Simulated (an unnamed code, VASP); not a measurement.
**Si2Mo in VASP and in the unnamed code**

```
CELL_PARAMETERS angstrom
-1.59519 1.59519 3.91067
1.59519 -1.59519 3.91067
1.59519 1.59519 -3.91067
ATOMIC_POSITIONS crystal
Si 0.66494 0.66494 0.00000
Si 0.33506 0.33506 0.00000
Mo 0.00000 0.00000 0.00000
```

Alike in both runs: task single point; functional PBEsol; k mesh 28 × 28 × 28; occupations gaussian, width 0.1 eV; no spin polarisation.

```csv
,VASP,unnamed code
version,VASP 6.6.1,unnamed code
potentials or method,"VASP PAW PBE potentials, release 64 (Si, Mo_sv)","scalar-relativistic, plane waves, PAW"
plane-wave cutoff (eV),520,420
valence electrons in the cell,22,22
```

VASP gave:

| Quantity | Value |
| --- | --- |
| gap on the k mesh at the Fermi level (eV) | none |
| pressure (GPa) | 0.3 |

**Question.** What did the unnamed code give for the same quantities?

**Answer.** gap on the k mesh at the Fermi level (eV): none; pressure (GPa): 0.0.

VASP's potentials were made for PBE, not for PBEsol, and the unnamed code warns of the same on its side. A gap of «none» marks a metal or a gap that the smearing closes.

Run times:

|  | VASP | unnamed code |
| --- | --- | --- |
| wall time | not given | 28 s |
| run on | 1 core | 2 threads |
| processor | AMD EPYC 9R45 (Zen 5) | Intel Xeon Platinum 8375C (Ice Lake) |
| launch command | `mpirun -np 1 vasp_std > vasp.out` | `dft run input.yaml --threads 2 --pin off --max-ram 5120MiB --backend cpu --events-out ev --progress --plain --runs-dir out` |

Each time is that of a single run on a host shared with other jobs, which can slow it. A run may also have computed things that aren't shown. The unnamed code was a development build. These times show the scale of the cost.
